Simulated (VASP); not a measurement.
Input of a VASP 6.6.1 run:

INCAR

```
PREC = Accurate
ENCUT = 500
EDIFF = 1E-7
ISMEAR = -1
SIGMA = 0.01
LREAL = F
LASPH = T
NELM = 120
ALGO = Normal
ISIF = 3
LWAVE = F
LCHARG = F
GGA = PE
IBRION = 2
NSW = 80
EDIFFG = -0.02
PSTRESS = 450.0
GGA_COMPAT = F
NELMIN = 4
```

Contents of KPOINTS:

```
regular mesh
0
Gamma
  7 7 7
```

File POSCAR:

```
GaAs
1.0
    3.2600000000      0.0000000000      0.0000000000
    0.0000000000      3.2600000000      0.0000000000
    0.0000000000      0.0000000000      3.2600000000
Ga As
1 1
Direct
    0.0000000000      0.0000000000      0.0000000000
    0.5000000000      0.5000000000      0.5000000000
```

Potentials or basis: VASP PAW PBE potentials, release 64 (Ga_d, As).

Launch:

```sh
$ cat potpaw_PBE.64/Ga_d/POTCAR potpaw_PBE.64/As/POTCAR > POTCAR
$ mpirun -np 1 vasp_std > vasp.out
```

Problem. Estimate the relaxed volume.

Solution. 13.74 Å³/atom.

Problem. What does it give for the relaxed cell?

Solution. a = 3.018 Å, b = 3.018 Å, c = 3.018 Å, α = 90.00°, β = 90.00°, γ = 90.00°.

The path:
```csv
step,energy change (eV),largest force (eV/Å),pressure (GPa),volume (Å³)
1,0.0000,0.0000,7.06,34.65
2,8.7304,0.0000,282.75,17.88
3,0.7875,0.0000,38.07,28.34
4,0.9206,0.0000,42.11,27.81
5,1.0180,0.0000,45.24,27.45
6,0.9809,0.0000,44.06,27.59
7,0.9825,0.0000,44.13,27.58
8,0.9871,0.0000,44.28,27.57
9,0.9872,0.0000,44.26,27.57
10,0.9873,0.0000,44.26,27.56
11,0.9877,0.0000,44.28,27.56
12,0.9885,0.0000,44.31,27.56
13,0.9900,0.0000,44.37,27.55
14,0.9931,0.0000,44.47,27.54
15,0.9993,0.0000,44.68,27.52
16,1.0118,0.0000,45.06,27.48
```

Caveat: the cell is relaxed towards a set pressure, so the enthalpy falls and the energy may rise; the volume moved by over 15 % at a fixed basis, so the end points are rough.

Cost: the PBE cell relaxation behind this (2 atoms in its input) took 52 s (wall time) on one MPI rank of Intel Xeon Platinum 8488C (Sapphire Rapids). The host was shared, so the time is rough.
